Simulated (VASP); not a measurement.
Write the native input for VASP 6.6.1 that does the following.

```yaml
Task: single point
Functional: PBE
Dispersion: D3(BJ)
Potentials_or_basis: VASP PAW PBE potentials, release 64 (As)
Cutoff: 400 eV
k_mesh: 6 × 6 × 1
Occupations: gaussian, width 0.04 eV
Spin: no spin polarisation
Dipole_correction: yes
Further_INCAR_settings: ALGO = Normal; EDIFF = 1e-06; NBANDS = 24; NELMDL = -8
```

The structure of As lies in POSCAR:

```
As
1.0
   -0.0000000286      6.1849723967      0.0000000000
   -5.3563432029     -3.0924862231      0.0000000000
    0.0000000000      0.0000000000     30.8169940177
As
6
Direct
    0.5000000000      0.0000000000      0.7130936455
    0.1666666667      0.3333333333      0.7122880749
    0.8333333333      0.6666666667      0.7208336653
    0.1843163819      0.6660288166      0.7624235826
    0.8339711834      0.0182875652      0.7624235826
    0.4817124348      0.3156836181      0.7624235826
```

These files were run (other wordings do the same):

INCAR

```
SYSTEM = As
PREC = Accurate
ENCUT = 400
EDIFF = 1E-6
ISMEAR = 0
SIGMA = 0.04
LREAL = .FALSE.
LASPH = .TRUE.
NELM = 120
ALGO = Normal
ISIF = 2
LWAVE = .FALSE.
LCHARG = .FALSE.
LDIPOL = .TRUE.
IDIPOL = 3
DIPOL = 0.5 0.5 0.739
GGA = PE
IVDW = 12
NBANDS = 24
GGA_COMPAT = .FALSE.
NELMDL = -8
```

KPOINTS

```
Automatic mesh
0
G
  6 6 1
  0 0 0
```

Potentials or basis: VASP PAW PBE potentials, release 64 (As).

Launch:

```bash
$ cat potpaw_PBE.64/As/POTCAR > POTCAR
$ mpirun -np 1 vasp_std > vasp.out
```

Results of the run:

```json
{
  "Largest force": "0.871 eV/Å",
  "Band gap on the k mesh": "1.28 eV",
  "Dispersion energy per atom": "-0.211 eV"
}
```

It took 5.1 min on 1 thread of Intel Xeon 8481C, with other jobs on the host, peak memory 0.69 GiB.
